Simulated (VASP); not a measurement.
Set up this calculation in VASP 6.6.1, as the native input.

```yaml
Task: relaxation of cell and atoms
Functional: PBEsol
Potentials_or_basis: VASP PAW PBE potentials, release 64 (Co)
Cutoff: 600 eV
k_mesh: 11 × 11 × 11
Occupations: fermi-dirac, width 0.1 eV
Spin: no spin polarisation
Dipole_correction: no
Further_INCAR_settings: ALGO = Normal; EDIFF = 1e-07; IBRION = 2; EDIFFG = -0.01; NSW = 80; ISIF = 3
```

The structure of Co lies in POSCAR:

```
Co
1.0
    0.0000000000      2.4634331982      2.4634331982
    2.4634331982      0.0000000000      2.4634331982
    2.4634331982      2.4634331982      0.0000000000
Co
2
Direct
    0.1250000000      0.1250000000      0.1250000000
    0.8750000000      0.8750000000      0.8750000000
```

This isn't the form of Co at room conditions, which is hcp.

These files were run (other wordings do the same):

INCAR

```
SYSTEM = Co
PREC = Accurate
ENCUT = 600
EDIFF = 1E-7
ISMEAR = -1
SIGMA = 0.1
LREAL = .FALSE.
LASPH = .TRUE.
NELM = 120
ALGO = Normal
ISIF = 3
LWAVE = .FALSE.
LCHARG = .FALSE.
GGA = PS
IBRION = 2
NSW = 80
EDIFFG = -0.01
GGA_COMPAT = .FALSE.
NELMIN = 4
```

KPOINTS

```
Automatic mesh
0
G
  11 11 11
  0 0 0
```

Potentials or basis: VASP PAW PBE potentials, release 64 (Co).

The run is started by

```bash
$ cat potpaw_PBE.64/Co/POTCAR > POTCAR
$ mpirun -np 1 vasp_std > vasp.out
```

It gave:

The relaxed volume is 14.10 Å³/atom and the relaxed cell is a = 3.416 Å, b = 3.416 Å, c = 3.416 Å, α = 60.00°, β = 60.00°, γ = 60.00°. The space group after relaxing (to 0.1 Å) is Fd-3m (No. 227). The energy gained by relaxing is 21.2 meV/atom, the ionic steps are 3 and the pressure after relaxing is 0.0 GPa. The band gap on the k mesh is zero (bands 9 and 10 overlap by 0.74 eV).

Caveat: the PAW data sets were made with another functional, which shifts forces and pressure a little; the run has no spin polarisation.

Wall time 32 s on 1 thread of AMD EPYC 9R45 96-Core Processor (Zen 5) (shared host), peak memory 0.15 GiB.
